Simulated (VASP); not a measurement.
# Ru (Fd-3m) in VASP: single point with PBE

Aim: the single point of Ru with PBE.

Program: VASP 6.6.1. These are calculated values, not measurements. Logs are shortened: lines on timing, memory, paths and dates and some standing lists are left out, and cuts for length are marked.

### Step 1. The cell of the first run

The structure is cubic, space group Fd-3m (No. 227). Conventional cell: a = 5.454 Å, b = 5.454 Å, c = 5.454 Å, α = 90.00°, β = 90.00°, γ = 90.00°. Ru (site symmetry -43m) has 4 Ru at 2.36 Å within 3.1 Å.

This isn't the form of Ru at room conditions, which is hcp.

### Step 2. Single point, PBE

Input file INCAR:

```
PREC = Accurate
ENCUT = 520
EDIFF = 1E-6
ISMEAR = 0
SIGMA = 0.1
LREAL = False
LASPH = True
NELM = 60
ALGO = Normal
ISIF = 2
LWAVE = False
LCHARG = True
GGA = PE
LELF = True
LVHAR = True
NBANDS = 21
```

Input file KPOINTS:

```
regular mesh
0
Gamma
  14 14 14
```

Input file POSCAR:

```
Ru
1.0
    0.0000000000      2.7271583060      2.7271583060
    2.7271583060      0.0000000000      2.7271583060
    2.7271583060      2.7271583060      0.0000000000
Ru
2
Direct
    0.0000000000      0.0000000000      0.0000000000
    0.2500000000      0.2500000000      0.2500000000
```

Potentials or basis: VASP PAW PBE potentials, release 64 (Ru_pv).

Started as:

```
> cat potpaw_PBE.64/Ru_pv/POTCAR > POTCAR
> mpirun -np 1 vasp_std > vasp.out
```

OUTCAR:

```text
PREC = Accurate
   ENCUT = 520
   EDIFF = 1E-6
   ISMEAR = 0
   LREAL = False
   LASPH = True
   NELM = 60
   ISIF = 2
   GGA = PE

 ion  position               nearest neighbor table
   1  0.000  0.000  0.000-   2 2.36   2 2.36   2 2.36   2 2.36
   2  0.250  0.250  0.250-   1 2.36   1 2.36   1 2.36   1 2.36

  LATTYP: Found a face centered cubic cell.
 ALAT       =     5.4543166120

  Lattice vectors:

 A1 = (   0.0000000000,   2.7271583060,   2.7271583060)
 A2 = (   2.7271583060,   0.0000000000,   2.7271583060)
 A3 = (   2.7271583060,   2.7271583060,   0.0000000000)

Analysis of symmetry for initial positions (statically):
=====================================================================
 Subroutine PRICEL returns:
 Original cell was already a primitive cell.

 Routine SETGRP: Setting up the symmetry group for a
 face centered cubic supercell.

 Subroutine GETGRP returns: Found 48 space group operations
 (whereof 24 operations were pure point group operations)
 out of a pool of 48 trial point group operations.

The static configuration has the point symmetry T_d .
 The point group associated with its full space group is O_h .

Analysis of symmetry for dynamics (positions and initial velocities):
=====================================================================
 Subroutine PRICEL returns:
 Original cell was already a primitive cell.

 Routine SETGRP: Setting up the symmetry group for a
 face centered cubic supercell.

 Subroutine GETGRP returns: Found 48 space group operations
 (whereof 24 operations were pure point group operations)
 out of a pool of 48 trial point group operations.

The dynamic configuration has the point symmetry T_d .
 The point group associated with its full space group is O_h .

 Subroutine INISYM returns: Found 48 space group operations
 (whereof 24 operations are pure point group operations),
 and found     1 'primitive' translations

----------------------------------------------------------------------------------------

                                     Primitive cell

  volume of cell :      40.5659

  direct lattice vectors                    reciprocal lattice vectors
     0.000000000  2.727158306  2.727158306    -0.183341025  0.183341025  0.183341025
     2.727158306  0.000000000  2.727158306     0.183341025 -0.183341025  0.183341025
     2.727158306  2.727158306  0.000000000     0.183341025  0.183341025 -0.183341025

  length of vectors
     3.856784263  3.856784263  3.856784263     0.317555971  0.317555971  0.317555971

  position of ions in fractional coordinates (direct lattice)
     0.000000000  0.000000000  0.000000000
     0.250000000  0.250000000  0.250000000

  ion indices of the primitive-cell ions
   primitive index   ion index
                 1           1
                 2           2

----------------------------------------------------------------------------------------

 KPOINTS: regular mesh

Automatic generation of k-mesh.
 Grid dimensions read from file:
 generate k-points for:   14   14   14

 Generating k-lattice:

  Cartesian coordinates                     Fractional coordinates (reciprocal lattice)
    -0.013095788  0.013095788  0.013095788     0.071428571  0.000000000  0.000000000
     0.013095788 -0.013095788  0.013095788     0.000000000  0.071428571  0.000000000
     0.013095788  0.013095788 -0.013095788     0.000000000  0.000000000  0.071428571

  Length of vectors
     0.022682569  0.022682569  0.022682569

  Shift w.r.t. Gamma in fractional coordinates (k-lattice)
     0.000000000  0.000000000  0.000000000

 Subroutine IBZKPT returns following result:
 ===========================================

 Found    104 irreducible k-points:

 Following reciprocal coordinates:
            Coordinates               Weight
  0.000000  0.000000  0.000000      1.000000
  0.071429  0.000000  0.000000      8.000000
  0.142857  0.000000  0.000000      8.000000
  0.214286  0.000000  0.000000      8.000000
  0.285714  0.000000  0.000000      8.000000
  0.357143  0.000000  0.000000      8.000000
[... 16 lines left out ...]
  0.214286  0.142857  0.000000     24.000000
  0.285714  0.142857  0.000000     24.000000
 [... further k-points ...]
   k-points           NKPTS =    104   k-points in BZ     NKDIM =    104   number of bands    NBANDS=     21
   number of dos      NEDOS =    301   number of ions     NIONS =      2
   total plane-waves  NPLWV =  27000
   dimension x,y,z NGX =    30 NGY =   30 NGZ =   30
   dimension x,y,z NGXF=    60 NGYF=   60 NGZF=   60
   ions per type =               2
   NGX,Y,Z   is equivalent  to a cutoff of  12.93, 12.93, 12.93 a.u.
   NGXF,Y,Z  is equivalent  to a cutoff of  25.86, 25.86, 25.86 a.u.
 SYSTEM =  unknown system
   PREC   = accura    normal or accurate (medium, high low for compatibility)
   ISTART =      0    job   : 0-new  1-cont  2-samecut
   ICHARG =      2    charge: 1-file 2-atom 10-const
   ISPIN  =      1    spin polarized calculation?
   LNONCOLLINEAR =      F non collinear calculations
   LSORBIT =      F    spin-orbit coupling
   LASPH  =      T    aspherical Exc in radial PAW
   ENCUT  =  520.0 eV  38.22 Ry    6.18 a.u.   7.17  7.17  7.17*2*pi/ulx,y,z
   NELM   =     60;   NELMIN=  2; NELMDL= -5     # of ELM steps
   EDIFF  = 0.1E-05   stopping-criterion for ELM
   LREAL  =      F    real-space projection
   EDIFFG = 0.1E-04   stopping-criterion for IOM
   NSW    =      0    number of steps for IOM
   IBRION =     -1    ionic relax: 0-MD 1-quasi-New 2-CG
   NFREE  =      0    steps in history (QN), initial steepest desc. (CG)
   ISIF   =      2    stress and relaxation
   ISYM   =      2    0-nonsym 1-usesym 2-fastsym
   POTIM  = 0.5000    time-step for ionic-motion
   TEBEG  =    0.0;   TEEND  =   0.0 temperature during run
   PSTRESS=    0.0 pullay stress
   NELECT =      28.0000    total number of electrons
   NUPDOWN=      -1.0000    fix difference up-down
   EMIN   =  10.00;   EMAX   =-10.00  energy-range for DOS
   EFERMI =   0.00;   METHOD = LEGACY
   ISMEAR =     0;   SIGMA  =   0.10  broadening in eV -4-tet -1-fermi 0-gaus
   EFERMI_NEDOS =   21; number of points for ismear=-14 and -15
   IALGO  =     38    algorithm
   IMIX   =      4    mixing-type and parameters
     AMIX     =   0.40;   BMIX     =  1.00
     AMIX_MAG =   1.60;   BMIX_MAG =  1.00
  volume/ion in A,a.u.               =      20.28       136.88
  Fermi-wavevector in a.u.,A,eV,Ry     =   1.446796  2.734047 28.479951  2.093217
  Thomas-Fermi vector in A             =   2.564823
   LORBIT       =      0    0 simple, 1 ext, 2 COOP (PROOUT), +10 PAW based schemes
   GGA     = PE    functional components
   LHFCALC =     F    Hartree Fock is set to
   AEXX    =    0.0000 exact exchange contribution
   IVDW    =     0    specifies the selected vdW correction
   LEPSILON=     F    determine dielectric tensor
   LRPA    =     F    only Hartree local field effects (RPA)
 non-spin polarized calculation
 Gauss-broadening in eV      SIGMA  =   0.10
  energy-cutoff  :      520.00
  volume of cell :       40.57
 maximum number of plane-waves:      1110
 NGX is ok and might be reduce to    30
   NGX = 15   NGY = 15   NGZ = 15

 number of electron      28.0000004 magnetization

 Free energy of the ion-electron system (eV)
  ---------------------------------------------------
  ext. energy  EPLUGINS =         0.00000000
  ---------------------------------------------------
  free energy    TOTEN  =       -16.09634355 eV

  energy without entropy =      -16.08748379  energy(sigma->0) =      -16.09191367

 E-fermi :   7.0086     XC(G=0): -11.3356

 val. band max:        6.9813900343   @ k =  -0.4286   0.0714   0.0000
 cond. band min:       7.0229149995   @ k =   0.2857   0.1429   0.0000
 fundamental gap:      0.0415249653
 Fermi energy:         7.0086372598

 k-point     1 :       0.0000    0.0000    0.0000
  band No.  band energies     occupation
      1     -36.1118      2.00000
      2     -36.1118      2.00000
      3     -36.1118      2.00000
      4     -35.2376      2.00000
      5     -35.2376      2.00000
      6     -35.2376      2.00000
[... 13 lines left out ...]
     20      19.6010      0.00000
     21      20.0724      0.00000

 k-point     2 :       0.0714    0.0000    0.0000
  band No.  band energies     occupation
      1     -36.1170      2.00000
      2     -36.1170      2.00000
      3     -36.1108      2.00000
      4     -35.2390      2.00000
      5     -35.2321      2.00000
      6     -35.2321      2.00000
[... 13 lines left out ...]
     20      18.6723      0.00000
     21      19.8410      0.00000

 k-point     3 :       0.1429    0.0000    0.0000
  band No.  band energies     occupation
      1     -36.1314      2.00000
      2     -36.1314      2.00000
      3     -36.1083      2.00000
      4     -35.2428      2.00000
      5     -35.2170      2.00000
      6     -35.2170      2.00000
[... 13 lines left out ...]
     20      17.9380      0.00000
     21      18.8831      0.00000

 k-point     4 :       0.2143    0.0000    0.0000
  band No.  band energies     occupation
      1     -36.1513      2.00000
      2     -36.1513      2.00000
      3     -36.1048      2.00000
      4     -35.2480      2.00000
      5     -35.1960      2.00000
      6     -35.1960      2.00000
[... 13 lines left out ...]
     20      17.9392      0.00000
     21      18.2402      0.00000

 k-point     5 :       0.2857    0.0000    0.0000
  band No.  band energies     occupation
      1     -36.1724      2.00000
      2     -36.1724      2.00000
      3     -36.1012      2.00000
      4     -35.2535      2.00000
      5     -35.1736      2.00000
      6     -35.1736      2.00000
[... 13 lines left out ...]
     20      17.9436      0.00000
     21      18.2641      0.00000
[... 382 lines left out ...]
     20      18.0546      0.00000
     21      18.6238      0.00000

 k-point    22 :       0.1429    0.1429    0.0000
  band No.  band energies     occupation
      1     -36.1540      2.00000
      2     -36.1540      2.00000
      3     -36.0697      2.00000
      4     -35.2833      2.00000
      5     -35.1934      2.00000
      6     -35.1934      2.00000
[... 13 lines left out ...]
     20      17.9665      0.00000
     21      17.9889      0.00000

 k-point    23 :       0.2143    0.1429    0.0000
  band No.  band energies     occupation
      1     -36.1747      2.00000
      2     -36.1745      2.00000
      3     -36.0503      2.00000
      4     -35.3043      2.00000
      5     -35.1719      2.00000
      6     -35.1718      2.00000
[... 13 lines left out ...]
     20      17.8536      0.00000
     21      17.9372      0.00000

 k-point    24 :       0.2857    0.1429    0.0000
  band No.  band energies     occupation
      1     -36.1989      2.00000
      2     -36.1954      2.00000
      3     -36.0325      2.00000
      4     -35.3230      2.00000
      5     -35.1496      2.00000
      6     -35.1475      2.00000
[... 13 lines left out ...]
     20      17.4630      0.00000
     21      17.9354      0.00000

 [... further k-points ...]

------------------------ aborting loop because EDIFF is reached ----------------------------------------

  FORCE on cell =-STRESS in cart. coord.  units (eV):
  Direction    XX          YY          ZZ          XY          YZ          ZX
  --------------------------------------------------------------------------------------
  -------------------------------------------------------------------------------------
  Total        0.0610254      0.0610254      0.0610254     -0.0000000      0.0000000     -0.0000000
  in kB        2.4102402      2.4102402      2.4102402     -0.0000000      0.0000000     -0.0000000
  external PRESSURE =       2.4102402 kB  Pullay stress =       0.0000000 kB

 VOLUME and BASIS-vectors are now :
 -----------------------------------------------------------------------------
  energy-cutoff  :      520.00
  volume of cell :       40.57
      direct lattice vectors                 reciprocal lattice vectors
     0.000000000  2.727158306  2.727158306    -0.183341025  0.183341025  0.183341025
     2.727158306  0.000000000  2.727158306     0.183341025 -0.183341025  0.183341025
     2.727158306  2.727158306  0.000000000     0.183341025  0.183341025 -0.183341025

 POSITION                                       TOTAL-FORCE (eV/Angst)
 -----------------------------------------------------------------------------------
      0.00000      0.00000      0.00000        -0.000000     -0.000000     -0.000000
      1.36358      1.36358      1.36358         0.000000      0.000000      0.000000
 -----------------------------------------------------------------------------------
    total drift:                                0.000000     -0.000000      0.000000

  FREE ENERGIE OF THE ION-ELECTRON SYSTEM (eV)
  ---------------------------------------------------
  free  energy   TOTEN  =       -16.0963435540 eV

  energy  without entropy=      -16.0874837863  energy(sigma->0) =      -16.09191367
```

It took 65 s on 1 thread of Oxide Virtual Turin-like, shared host; peak memory 0.18 GiB.

What came out:

| Item | Value |
| --- | --- |
| Free energy | -16.0963 eV |
| Pressure | 0.2 GPa |
| Band gap on the k mesh | zero (bands 14 and 15 overlap by 0.92 eV) |

The gap in the log of VASP goes by the Fermi energy; the results here count the filled bands.